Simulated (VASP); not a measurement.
# GaS2 (P4/mmm) in VASP: relaxation of cell and atoms with PBE

Aim: the relaxation of cell and atoms of GaS2 with PBE.

Everything below comes from runs of VASP 6.6.1. Logs are shortened: lines on timing, memory, paths and dates and some standing lists are left out, and cuts for length are marked.

## Step 1: The cell of the first run

It takes space group P4/mmm (No. 123, tetragonal). Conventional cell: a = 4.048 Å, b = 4.048 Å, c = 3.515 Å, α = 90.00°, β = 90.00°, γ = 90.00°. Ga (site symmetry 4/mmm) has 8 S at 2.68 Å and 2 Ga at 3.51 Å within 3.6 Å. S (site symmetry mmm) has 4 Ga at 2.68 Å and 6 S at 2.86 to 3.51 Å within 3.6 Å.

The cell was generated, and may not be a known phase.

## Step 2: Relaxation of cell and atoms, PBE

The input, INCAR:

```
PREC     = Accurate       # precision mode
ENCUT    = 500            # plane-wave cutoff, eV
EDIFF    = 1E-7           # SCF threshold, eV
ISMEAR   = 0              # smearing method
SIGMA    = 0.1            # smearing width, eV
LREAL    = False          # projectors in reciprocal space
LASPH    = True           # aspherical terms in the spheres
NELM     = 120            # most SCF steps
ALGO     = Normal         # electronic algorithm
ISIF     = 3              # what is computed and relaxed
LWAVE    = False          # write WAVECAR
LCHARG   = False          # write CHGCAR
GGA      = PE             # functional
IBRION   = 2              # ionic algorithm
NSW      = 100            # ionic steps
EDIFFG   = -0.01          # ionic threshold
GGA_COMPAT= False        
NELMIN   = 4
```

The input, KPOINTS:

```
Automatic mesh
0
Gamma
  12 12 14
```

The input, POSCAR:

```
GaS2
1.0
    4.0480719185      0.0000000000      0.0000000000
    0.0000000000      4.0480719185      0.0000000000
    0.0000000000      0.0000000000      3.5146788093
Ga S
1 2
Direct
    0.0000000000      0.0000000000      0.0000000000
    0.5000000000      0.0000000000      0.5000000000
    0.0000000000      0.5000000000      0.5000000000
```

Potentials or basis: VASP PAW PBE potentials, release 64 (Ga_d, S).

On the command line:

```console
cat potpaw_PBE.64/Ga_d/POTCAR potpaw_PBE.64/S/POTCAR > POTCAR
mpirun -np 1 vasp_std > vasp.out
```

OUTCAR:

```text
PREC = Accurate
   ENCUT = 500
   EDIFF = 1E-7
   ISMEAR = 0
   LREAL = False
   LASPH = True
   NELM = 120
   ISIF = 3
   GGA = PE
   IBRION = 2
   NSW = 100
   EDIFFG = -0.01
   NELMIN = 4

 ion  position               nearest neighbor table
   1  0.000  0.000  0.000-   2 2.68   3 2.68   2 2.68   3 2.68   3 2.68   3 2.68   2 2.68   2 2.68

   2  0.500  0.000  0.500-   1 2.68   1 2.68   1 2.68   1 2.68
   3  0.000  0.500  0.500-   1 2.68   1 2.68   1 2.68   1 2.68

  LATTYP: Found a simple tetragonal cell.
 ALAT       =     4.0480719185
 C/A-ratio  =     0.8682352686

  Lattice vectors:

 A1 = (   4.0480719185,   0.0000000000,   0.0000000000)
 A2 = (   0.0000000000,   4.0480719185,   0.0000000000)
 A3 = (   0.0000000000,   0.0000000000,   3.5146788093)

Analysis of symmetry for initial positions (statically):
=====================================================================
 Subroutine PRICEL returns:
 Original cell was already a primitive cell.

 Routine SETGRP: Setting up the symmetry group for a
 simple tetragonal supercell.

 Subroutine GETGRP returns: Found 16 space group operations
 (whereof 16 operations were pure point group operations)
 out of a pool of 16 trial point group operations.

The static configuration has the point symmetry D_4h.

Analysis of symmetry for dynamics (positions and initial velocities):
=====================================================================
 Subroutine PRICEL returns:
 Original cell was already a primitive cell.

 Routine SETGRP: Setting up the symmetry group for a
 simple tetragonal supercell.

 Subroutine GETGRP returns: Found 16 space group operations
 (whereof 16 operations were pure point group operations)
 out of a pool of 16 trial point group operations.

The dynamic configuration has the point symmetry D_4h.

 Subroutine INISYM returns: Found 16 space group operations
 (whereof 16 operations are pure point group operations),
 and found     1 'primitive' translations

----------------------------------------------------------------------------------------

                                     Primitive cell

  volume of cell :      57.5946

  direct lattice vectors                    reciprocal lattice vectors
     4.048071918  0.000000000  0.000000000     0.247031184  0.000000000  0.000000000
     0.000000000  4.048071918  0.000000000     0.000000000  0.247031184  0.000000000
     0.000000000  0.000000000  3.514678809     0.000000000  0.000000000  0.284521020

  length of vectors
     4.048071918  4.048071918  3.514678809     0.247031184  0.247031184  0.284521020

  position of ions in fractional coordinates (direct lattice)
     0.000000000  0.000000000  0.000000000
     0.500000000  0.000000000  0.500000000
     0.000000000  0.500000000  0.500000000

  ion indices of the primitive-cell ions
   primitive index   ion index
                 1           1
                 2           2
                 3           3

----------------------------------------------------------------------------------------

 KPOINTS: Automatic mesh

Automatic generation of k-mesh.
 Grid dimensions read from file:
 generate k-points for:   12   12   14

 Generating k-lattice:

  Cartesian coordinates                     Fractional coordinates (reciprocal lattice)
     0.020585932  0.000000000  0.000000000     0.083333333  0.000000000  0.000000000
     0.000000000  0.020585932  0.000000000     0.000000000  0.083333333  0.000000000
     0.000000000  0.000000000  0.020322930     0.000000000  0.000000000  0.071428571

  Length of vectors
     0.020585932  0.020585932  0.020322930

  Shift w.r.t. Gamma in fractional coordinates (k-lattice)
     0.000000000  0.000000000  0.000000000

 Subroutine IBZKPT returns following result:
 ===========================================

 Found    224 irreducible k-points:

 Following reciprocal coordinates:
            Coordinates               Weight
  0.000000  0.000000  0.000000      1.000000
  0.083333  0.000000  0.000000      4.000000
  0.166667  0.000000  0.000000      4.000000
  0.250000  0.000000  0.000000      4.000000
  0.333333  0.000000  0.000000      4.000000
  0.416667  0.000000  0.000000      4.000000
[... 16 lines left out ...]
  0.333333  0.333333  0.000000      4.000000
  0.416667  0.333333  0.000000      8.000000
 [... further k-points ...]
   k-points           NKPTS =    224   k-points in BZ     NKDIM =    224   number of bands    NBANDS=     16
   number of dos      NEDOS =    301   number of ions     NIONS =      3
   total plane-waves  NPLWV =  25200
   dimension x,y,z NGX =    30 NGY =   30 NGZ =   28
   dimension x,y,z NGXF=    60 NGYF=   60 NGZF=   56
   ions per type =               1   2
   NGX,Y,Z   is equivalent  to a cutoff of  12.32, 12.32, 13.24 a.u.
   NGXF,Y,Z  is equivalent  to a cutoff of  24.64, 24.64, 26.49 a.u.
 SYSTEM =  unknown system
   PREC   = accura    normal or accurate (medium, high low for compatibility)
   ISTART =      0    job   : 0-new  1-cont  2-samecut
   ICHARG =      2    charge: 1-file 2-atom 10-const
   ISPIN  =      1    spin polarized calculation?
   LNONCOLLINEAR =      F non collinear calculations
   LSORBIT =      F    spin-orbit coupling
   LASPH  =      T    aspherical Exc in radial PAW
   ENCUT  =  500.0 eV  36.75 Ry    6.06 a.u.   7.38  7.38  6.41*2*pi/ulx,y,z
   NELM   =    120;   NELMIN=  4; NELMDL= -5     # of ELM steps
   EDIFF  = 0.1E-06   stopping-criterion for ELM
   LREAL  =      F    real-space projection
   EDIFFG = -.1E-01   stopping-criterion for IOM
   NSW    =    100    number of steps for IOM
   IBRION =      2    ionic relax: 0-MD 1-quasi-New 2-CG
   NFREE  =      1    steps in history (QN), initial steepest desc. (CG)
   ISIF   =      3    stress and relaxation
   ISYM   =      2    0-nonsym 1-usesym 2-fastsym
   POTIM  = 0.5000    time-step for ionic-motion
   TEBEG  =    0.0;   TEEND  =   0.0 temperature during run
   PSTRESS=    0.0 pullay stress
   NELECT =      25.0000    total number of electrons
   NUPDOWN=      -1.0000    fix difference up-down
   EMIN   =  10.00;   EMAX   =-10.00  energy-range for DOS
   EFERMI =   0.00;   METHOD = LEGACY
   ISMEAR =     0;   SIGMA  =   0.10  broadening in eV -4-tet -1-fermi 0-gaus
   EFERMI_NEDOS =   21; number of points for ismear=-14 and -15
   IALGO  =     38    algorithm
   IMIX   =      4    mixing-type and parameters
     AMIX     =   0.40;   BMIX     =  1.00
     AMIX_MAG =   1.60;   BMIX_MAG =  1.00
  volume/ion in A,a.u.               =      19.20       129.56
  Fermi-wavevector in a.u.,A,eV,Ry     =   1.239541  2.342392 20.904824  1.536461
  Thomas-Fermi vector in A             =   2.374020
   LORBIT       =      0    0 simple, 1 ext, 2 COOP (PROOUT), +10 PAW based schemes
   GGA     = PE    functional components
   LHFCALC =     F    Hartree Fock is set to
   AEXX    =    0.0000 exact exchange contribution
   IVDW    =     0    specifies the selected vdW correction
   LEPSILON=     F    determine dielectric tensor
   LRPA    =     F    only Hartree local field effects (RPA)
 conjugate gradient relaxation of ions
 non-spin polarized calculation
 Gauss-broadening in eV      SIGMA  =   0.10
  energy-cutoff  :      500.00
  volume of cell :       57.59
 maximum number of plane-waves:      1492
 NGX is ok and might be reduce to    30
   NGX = 15   NGY = 15   NGZ = 13

 number of electron      25.0000015 magnetization

 Free energy of the ion-electron system (eV)
  ---------------------------------------------------
  ext. energy  EPLUGINS =         0.00000000
  ---------------------------------------------------
  free energy    TOTEN  =       -10.43243704 eV

  energy without entropy =      -10.42610661  energy(sigma->0) =      -10.42927183

 E-fermi :   5.2729     XC(G=0): -10.1568

 val. band max:        5.2632835711   @ k =   0.3333   0.3333   0.2143
 cond. band min:       5.2779063327   @ k =   0.2500   0.1667   0.3571
 fundamental gap:      0.0146227616
 Fermi energy:         5.2729054375

 k-point     1 :       0.0000    0.0000    0.0000
  band No.  band energies     occupation
      1      -9.9887      2.00000
      2      -9.8064      2.00000
      3      -9.7014      2.00000
      4      -9.7014      2.00000
      5      -9.6850      2.00000
      6      -9.5715      2.00000
[... 8 lines left out ...]
     15       8.5284      0.00000
     16      12.4536      0.00000

 k-point     2 :       0.0833    0.0000    0.0000
  band No.  band energies     occupation
      1      -9.9607      2.00000
      2      -9.8038      2.00000
      3      -9.7025      2.00000
      4      -9.7013      2.00000
      5      -9.6855      2.00000
      6      -9.5517      2.00000
[... 8 lines left out ...]
     15       8.6520      0.00000
     16      12.3615      0.00000

 k-point     3 :       0.1667    0.0000    0.0000
  band No.  band energies     occupation
      1      -9.8969      2.00000
      2      -9.7948      2.00000
      3      -9.7056      2.00000
      4      -9.7012      2.00000
      5      -9.6869      2.00000
      6      -9.4747      2.00000
[... 8 lines left out ...]
     15       9.0230      0.00000
     16      11.4645      0.00000

 k-point     4 :       0.2500    0.0000    0.0000
  band No.  band energies     occupation
      1      -9.8464      2.00000
      2      -9.7769      2.00000
      3      -9.7098      2.00000
      4      -9.7010      2.00000
      5      -9.6889      2.00000
      6      -9.2983      2.00000
[... 8 lines left out ...]
     15       9.6050      0.00000
     16      10.5894      0.00000

 k-point     5 :       0.3333    0.0000    0.0000
  band No.  band energies     occupation
      1      -9.8253      2.00000
      2      -9.7580      2.00000
      3      -9.7140      2.00000
      4      -9.7008      2.00000
      5      -9.6908      2.00000
      6      -9.0068      2.00000
[... 8 lines left out ...]
     15       9.5234      0.00000
     16      10.7043      0.00000

 k-point     6 :       0.4167    0.0000    0.0000
  band No.  band energies     occupation
      1      -9.8172      2.00000
      2      -9.7471      2.00000
      3      -9.7171      2.00000
      4      -9.7007      2.00000
      5      -9.6922      2.00000
      6      -8.6244      2.00000
[... 8 lines left out ...]
     15       8.8637      0.00000
     16      11.5311      0.00000
[... 267 lines left out ...]
 k-point    21 :       0.4167    0.2500    0.0000
  band No.  band energies     occupation
      1      -9.7661      2.00000
      2      -9.7359      2.00000
      3      -9.7166      2.00000
      4      -9.7090      2.00000
      5      -9.6975      2.00000
      6      -8.3439      2.00000
[... 8 lines left out ...]
     15       9.0631      0.00000
     16       9.8213      0.00000

 k-point    22 :       0.5000    0.2500    0.0000
  band No.  band energies     occupation
      1      -9.7648      2.00000
      2      -9.7321      2.00000
      3      -9.7177      2.00000
      4      -9.7090      2.00000
      5      -9.6981      2.00000
      6      -8.0422      2.00000
[... 8 lines left out ...]
     15       8.7438      0.00000
     16       9.7161      0.00000

 k-point    23 :       0.3333    0.3333    0.0000
  band No.  band energies     occupation
      1      -9.7567      2.00000
      2      -9.7346      2.00000
      3      -9.7134      2.00000
      4      -9.7133      2.00000
      5      -9.6983      2.00000
      6      -8.4387      2.00000
[... 8 lines left out ...]
     15       9.5579      0.00000
     16       9.6891      0.00000

 k-point    24 :       0.4167    0.3333    0.0000
  band No.  band energies     occupation
      1      -9.7520      2.00000
      2      -9.7226      2.00000
      3      -9.7164      2.00000
      4      -9.7132      2.00000
      5      -9.7001      2.00000
      6      -8.1440      2.00000
[... 8 lines left out ...]
     15       9.1635      0.00000
     16       9.1804      0.00000

 [... further k-points ...]

------------------------ aborting loop because EDIFF is reached ----------------------------------------

  FORCE on cell =-STRESS in cart. coord.  units (eV):
  Direction    XX          YY          ZZ          XY          YZ          ZX
  --------------------------------------------------------------------------------------
  -------------------------------------------------------------------------------------
  Total       -0.0171724     -0.0171724      0.0173086      0.0000000     -0.0000000      0.0000000
  in kB       -0.4777045     -0.4777045      0.4814927      0.0000000     -0.0000000      0.0000000
  external PRESSURE =      -0.1579721 kB  Pullay stress =       0.0000000 kB

 VOLUME and BASIS-vectors are now :
 -----------------------------------------------------------------------------
  energy-cutoff  :      500.00
  volume of cell :       57.59
      direct lattice vectors                 reciprocal lattice vectors
     4.048071918  0.000000000  0.000000000     0.247031184  0.000000000  0.000000000
     0.000000000  4.048071918  0.000000000     0.000000000  0.247031184  0.000000000
     0.000000000  0.000000000  3.514678809     0.000000000  0.000000000  0.284521020

 POSITION                                       TOTAL-FORCE (eV/Angst)
 -----------------------------------------------------------------------------------
      0.00000      0.00000      0.00000         0.000000      0.000000      0.000000
      2.02404      0.00000      1.75734         0.000000      0.000000      0.000000
      0.00000      2.02404      1.75734         0.000000      0.000000      0.000000
 -----------------------------------------------------------------------------------
    total drift:                                0.000000      0.000000     -0.000000

  FREE ENERGIE OF THE ION-ELECTRON SYSTEM (eV)
  ---------------------------------------------------
  free  energy   TOTEN  =       -10.4324370448 eV

  energy  without entropy=      -10.4261066082  energy(sigma->0) =      -10.42927183

 reached required accuracy - stopping structural energy minimisation
```

It took 3.6 min on 1 thread of Oxide Virtual Turin-like, shared host; peak memory 0.28 GiB.

What came out:

| Quantity | Value |
| --- | --- |
| Free energy | -10.4324 eV |
| Pressure after relaxing | 0.0 GPa |
| Band gap on the k mesh | zero (an odd number of electrons rules out a gap without spin polarisation) |

Final structure:
```
Ga S
1.0
     4.04807    0.00000    0.00000
     0.00000    4.04807    0.00000
     0.00000    0.00000    3.51468
Ga S
1 2
Direct
  0.00000 0.00000 0.00000
  0.50000 0.00000 0.50000
  0.00000 0.50000 0.50000
```

Levels at points of the mesh, in eV from the Fermi level:
```tsv
k point	band 11	band 12	band 13	band 14	band 15	band 16
(0.00, 0.00, 0.00)	-2.77	-0.17	0.37	0.37	3.26	7.18
(0.50, 0.00, 0.00)	-2.22	-2.06	-1.38	1.19	3.28	6.18
(0.50, 0.50, 0.00)	-1.23	1.17	1.86	2.27	3.14	3.63
(0.00, 0.00, 0.50)	-2.27	0.85	0.85	1.65	1.99	1.99
(0.50, 0.00, 0.50)	-2.66	-1.90	-1.71	0.78	2.70	6.29
(0.50, 0.50, 0.50)	-4.79	-4.60	1.36	2.06	3.35	8.95
```

Caveat: an odd number of electrons without spin polarisation forces a metal; a magnetic or distorted state may lie lower.
